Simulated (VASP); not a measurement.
SnO: single point with LDA

SnO, a slab with vacuum:

```xyz
4
Lattice="3.8137 0.0000 0.0000 0.0000 3.8137 0.0000 0.0000 0.0000 17.3005" Properties=species:S:1:pos:R:3 pbc="T T T"
Sn    1.9068    0.0000    7.5000
Sn    0.0000    1.9068    9.8105
O     0.0000    0.0000    8.6503
O     1.9068    1.9068    8.6503
```

| Item | Value |
| --- | --- |
| Program | VASP 6.6.1 |
| Task | single point |
| Functional | LDA |
| Potentials or basis | VASP PAW LDA potentials, release 64 (Sn_d, O) |
| Cutoff | 520 eV |
| k mesh | 7 × 7 × 1 |
| Occupations | fermi-dirac, width 0.02 eV |
| Spin | no spin polarisation |
| Dipole correction | no |
| Further INCAR settings | ALGO = Normal; EDIFF = 1e-06; NBANDS = 28; NELMDL = -8 |

```yaml
Largest_force: 0.201 eV/Å
Band_gap_on_the_k_mesh: 2.80 eV (least direct gap 2.84 eV)
```

Forces on the atoms (eV/Å):
```
Sn   0.000  0.000  0.065
Sn   0.000  0.000 -0.201
O    0.000  0.000  0.068
O    0.000  0.000  0.068
```

Levels at points of the mesh, in eV from the valence-band top:
```
           k point  band 17  band 18  band 19  band 20  band 21  band 22  band 23  band 24
(0.00, 0.00, 0.00)    -2.24    -1.92    -1.92    -0.04     2.80     3.01     5.47     5.51
```

It took 2.1 min on 1 thread of Intel(R) Xeon(R) Processor (Emerald Rapids) (shared host), peak memory 0.28 GiB.

Caveat: there is no dipole correction, which matters where the two faces differ; spin-orbit coupling is left out, which moves the levels of the heavy elements.
